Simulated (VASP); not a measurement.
# MgO (Fm-3m) in VASP: relaxation of cell and atoms with LDA

Aim: the relaxation of cell and atoms of MgO with LDA.

Everything below comes from runs of VASP 6.6.1. Logs are shortened: lines on timing, memory, paths and dates and some standing lists are left out, and cuts for length are marked.

### 1 The cell of the first run

It takes space group Fm-3m (No. 225, cubic). Conventional cell: a = 4.217 Å, b = 4.217 Å, c = 4.217 Å, α = 90.00°, β = 90.00°, γ = 90.00°. Within 2.8 Å of Mg (site symmetry m-3m) lie 6 O at 2.11 Å. O (site symmetry m-3m) has 6 Mg at 2.11 Å within 2.8 Å.

### 2 Relaxation of cell and atoms, LDA, target pressure 0.61 GPa, at which the enthalpy is minimised

The input, INCAR:

```
SYSTEM = MgO
ALGO = Normal
EDIFF = 1E-7
EDIFFG = -0.002
ENCUT = 840
GGA_COMPAT = .False.
IBRION = 2
ISIF = 3
ISMEAR = 0
LASPH = .True.
LCHARG = .False.
LREAL = .False.
LWAVE = .False.
NELM = 120
NELMIN = 4
NSW = 100
PREC = Accurate
PSTRESS = 6.1
SIGMA = 0.02
```

The input, KPOINTS:

```
k-points
0
Gamma
  10 10 10
  0 0 0
```

The input, POSCAR:

```
MgO
1.0
    0.0000000000      2.1085000000      2.1085000000
    2.1085000000      0.0000000000      2.1085000000
    2.1085000000      2.1085000000      0.0000000000
Mg O
1 1
Direct
    0.0000000000      0.0000000000      0.0000000000
    0.5000000000      0.5000000000      0.5000000000
```

Potentials or basis: VASP PAW LDA potentials, release 64 (Mg_sv, O).

Run with:

```bash
$ cat potpaw_LDA.64/Mg_sv/POTCAR potpaw_LDA.64/O/POTCAR > POTCAR
$ mpirun -np 1 vasp_std > vasp.out
```

OUTCAR:

```text
SYSTEM = MgO
   EDIFF = 1E-7
   EDIFFG = -0.002
   ENCUT = 840
   IBRION = 2
   ISIF = 3
   ISMEAR = 0
   LASPH = .True.
   LREAL = .False.
   NELM = 120
   NELMIN = 4
   NSW = 100
   PREC = Accurate
   PSTRESS = 6.1

 ion  position               nearest neighbor table
   1  0.000  0.000  0.000-   2 2.11   2 2.11   2 2.11   2 2.11   2 2.11   2 2.11
   2  0.500  0.500  0.500-   1 2.11   1 2.11   1 2.11   1 2.11   1 2.11   1 2.11

  LATTYP: Found a face centered cubic cell.
 ALAT       =     4.2170000000

  Lattice vectors:

 A1 = (   0.0000000000,   2.1085000000,   2.1085000000)
 A2 = (   2.1085000000,   0.0000000000,   2.1085000000)
 A3 = (   2.1085000000,   2.1085000000,   0.0000000000)

Analysis of symmetry for initial positions (statically):
=====================================================================
 Subroutine PRICEL returns:
 Original cell was already a primitive cell.

 Routine SETGRP: Setting up the symmetry group for a
 face centered cubic supercell.

 Subroutine GETGRP returns: Found 48 space group operations
 (whereof 48 operations were pure point group operations)
 out of a pool of 48 trial point group operations.

The static configuration has the point symmetry O_h .

Analysis of symmetry for dynamics (positions and initial velocities):
=====================================================================
 Subroutine PRICEL returns:
 Original cell was already a primitive cell.

 Routine SETGRP: Setting up the symmetry group for a
 face centered cubic supercell.

 Subroutine GETGRP returns: Found 48 space group operations
 (whereof 48 operations were pure point group operations)
 out of a pool of 48 trial point group operations.

The dynamic configuration has the point symmetry O_h .

 Subroutine INISYM returns: Found 48 space group operations
 (whereof 48 operations are pure point group operations),
 and found     1 'primitive' translations

----------------------------------------------------------------------------------------

                                     Primitive cell

  volume of cell :      18.7478

  direct lattice vectors                    reciprocal lattice vectors
     0.000000000  2.108500000  2.108500000    -0.237135404  0.237135404  0.237135404
[... 102 lines left out ...]
   EFERMI_NEDOS =   21; number of points for ismear=-14 and -15
   IALGO  =     38    algorithm
   IMIX   =      4    mixing-type and parameters
     AMIX     =   0.40;   BMIX     =  1.00
     AMIX_MAG =   1.60;   BMIX_MAG =  1.00
  volume/ion in A,a.u.               =       9.37        63.26
  Fermi-wavevector in a.u.,A,eV,Ry     =   1.552856  2.934473 32.808574  2.411362
  Thomas-Fermi vector in A             =   2.657171
   LORBIT       =      0    0 simple, 1 ext, 2 COOP (PROOUT), +10 PAW based schemes
   GGA     = CA    functional components
   LHFCALC =     F    Hartree Fock is set to
   AEXX    =    0.0000 exact exchange contribution
   IVDW    =     0    specifies the selected vdW correction
   LEPSILON=     F    determine dielectric tensor
   LRPA    =     F    only Hartree local field effects (RPA)
 conjugate gradient relaxation of ions
 non-spin polarized calculation
 Gauss-broadening in eV      SIGMA  =   0.02
  energy-cutoff  :      840.00
  volume of cell :       18.75
 maximum number of plane-waves:      1056
   NGX = 15   NGY = 15   NGZ = 15

--------------------------------------- Ionic step        1  -------------------------------------------

 number of electron      15.9999995 magnetization

 Free energy of the ion-electron system (eV)
  ---------------------------------------------------
  ext. energy  EPLUGINS =         0.00000000
  ---------------------------------------------------
  free energy    TOTEN  =       -13.22247550 eV

  energy without entropy =      -13.22247550  energy(sigma->0) =      -13.22247550

------------------------ aborting loop because EDIFF is reached ----------------------------------------

  FORCE on cell =-STRESS in cart. coord.  units (eV):
  Direction    XX          YY          ZZ          XY          YZ          ZX
  --------------------------------------------------------------------------------------
  -------------------------------------------------------------------------------------
  Total       -0.7104722     -0.7104722     -0.7104722     -0.0000000      0.0000000      0.0000000
  in kB      -60.7165218    -60.7165218    -60.7165218     -0.0000000      0.0000000      0.0000000
  external PRESSURE =     -66.8165218 kB  Pullay stress =       6.1000000 kB
[... 63 lines left out ...]
--------------------------------------- Ionic step        3  -------------------------------------------

 number of electron      15.9999996 magnetization

 Free energy of the ion-electron system (eV)
  ---------------------------------------------------
  ext. energy  EPLUGINS =         0.00000000
  ---------------------------------------------------
  free energy    TOTEN  =       -13.23552603 eV

  energy without entropy =      -13.23552603  energy(sigma->0) =      -13.23552603

 E-fermi :   3.1198     XC(G=0): -12.1246

 val. band max:        2.8514315486   @ k =   0.0000   0.0000   0.0000
 cond. band min:       7.8852758815   @ k =   0.0000   0.0000   0.0000
 fundamental gap:      5.0338443328
 Fermi energy:         3.1198183132

 k-point     1 :       0.0000    0.0000    0.0000
  band No.  band energies     occupation
      1     -68.3662      2.00000
      2     -35.8220      2.00000
      3     -35.8220      2.00000
      4     -35.8220      2.00000
      5     -14.3283      2.00000
      6       2.8514      2.00000
      7       2.8514      2.00000
      8       2.8514      2.00000
      9       7.8853      0.00000
     10      18.5815      0.00000
     11      18.5815      0.00000
     12      18.5815      0.00000
[... 331 lines left out ...]
 k-point    24 :       0.4000    0.3000    0.0000
  band No.  band energies     occupation
      1     -68.3540      2.00000
      2     -35.8963      2.00000
      3     -35.8516      2.00000
      4     -35.8486      2.00000
      5     -12.9376      2.00000
      6      -0.8820      2.00000
      7       1.4746      2.00000
      8       1.7078      2.00000
      9      12.5600      0.00000
     10      12.9897      0.00000
     11      16.5818      0.00000
     12      21.2031      0.00000

 [... further k-points ...]

------------------------ aborting loop because EDIFF is reached ----------------------------------------

  FORCE on cell =-STRESS in cart. coord.  units (eV):
  Direction    XX          YY          ZZ          XY          YZ          ZX
  --------------------------------------------------------------------------------------
  -------------------------------------------------------------------------------------
  Total        0.0681983      0.0681983      0.0681983     -0.0000000     -0.0000000     -0.0000000
  in kB        6.0678048      6.0678048      6.0678048     -0.0000000     -0.0000000     -0.0000000
  external PRESSURE =      -0.0321952 kB  Pullay stress =       6.1000000 kB
[... 21 lines left out ...]
  energy  without entropy=      -13.2355260319  energy(sigma->0) =      -13.23552603

  enthalpy is  TOTEN    =       -13.1669658287 eV   P V=        0.0685602032

 reached required accuracy - stopping structural energy minimisation
```

OSZICAR:

```text
N       E                     dE             d eps       ncg     rms          rms(c)
DAV:   1     0.155200207717E+03    0.15520E+03   -0.14231E+04  1128   0.223E+03
DAV:   2    -0.838097370529E+01   -0.16358E+03   -0.15474E+03  1248   0.487E+02
DAV:   3    -0.147158300035E+02   -0.63349E+01   -0.62873E+01  1492   0.946E+01
[... 26 lines left out ...]
DAV:   4    -0.132353914963E+02    0.10992E-03   -0.13231E-03  1536   0.355E-01    0.350E-02
DAV:   5    -0.132355101856E+02   -0.11869E-03   -0.34492E-04  1500   0.247E-01    0.223E-02
DAV:   6    -0.132355300926E+02   -0.19907E-04   -0.32019E-05  1580   0.728E-02    0.522E-03
DAV:   7    -0.132355260447E+02    0.40479E-05   -0.62440E-06  1332   0.485E-02    0.112E-03
DAV:   8    -0.132355260319E+02    0.12772E-07   -0.98710E-08  1028   0.478E-03
   3 F= -.13166966E+02 E0= -.13166966E+02  d E =-.158693E-01
```

CONTCAR:

```text
MgO
   1.00000000000000
     0.0000000000000000    2.0803717574372005    2.0803717574372005
     2.0803717574372005    0.0000000000000000    2.0803717574372005
     2.0803717574372005    2.0803717574372005    0.0000000000000000
  Mg              O
     1     1
Direct
     0.0000000000000000    0.0000000000000000    0.0000000000000000
     0.5000000000000000    0.5000000000000000    0.5000000000000000

  0.00000000E+00  0.00000000E+00  0.00000000E+00
  0.00000000E+00  0.00000000E+00  0.00000000E+00
```

Run time: 45 s. Hardware: 1 thread of AMD EPYC 7R13 (Zen 3), shared host; peak memory 0.12 GiB.

What came out:

| Quantity | Value |
| --- | --- |
| Free energy | -13.2355 eV |
| Relaxed volume | 9.00 Å³/atom |
| Relaxed cell | a = 2.942 Å, b = 2.942 Å, c = 2.942 Å, α = 60.00°, β = 60.00°, γ = 60.00° |
| Space group after relaxing (to 0.1 Å) | Fm-3m (No. 225) |
| Energy change on relaxing (the run minimises the enthalpy) | -6.5 meV/atom |
| Ionic steps | 3 |
| Pressure after relaxing | 0.6 GPa |
| Band gap on the k mesh | 5.03 eV |

The path:
```tsv
step	energy change (eV)	largest force (eV/Å)	pressure (GPa)	volume (Å³)
1	0.0000	0.0000	-6.07	18.75
2	-0.0091	0.0000	3.69	17.71
3	-0.0131	0.0000	0.61	18.01
```

Final structure:
```xyz
2
Lattice="0.0000 2.0804 2.0804 2.0804 0.0000 2.0804 2.0804 2.0804 0.0000" Properties=species:S:1:pos:R:3 pbc="T T T"
Mg    0.0000    0.0000    0.0000
O     2.0804    2.0804    2.0804
```

Levels at points of the mesh, in eV from the valence-band top:
```csv
k point,band 6,band 7,band 8,band 9,band 10,band 11
"(0.00, 0.00, 0.00)",0.00,0.00,0.00,5.03,15.73,15.73
"(0.50, 0.00, 0.00)",-4.86,-0.71,-0.71,7.97,12.83,16.39
"(0.50, 0.50, 0.00)",-4.27,-1.42,-1.42,8.93,10.13,13.28
```

Caveat: the cell is relaxed towards a set pressure, so the run minimises the enthalpy, not the energy. Zero-point motion and thermal expansion aren't in these numbers.
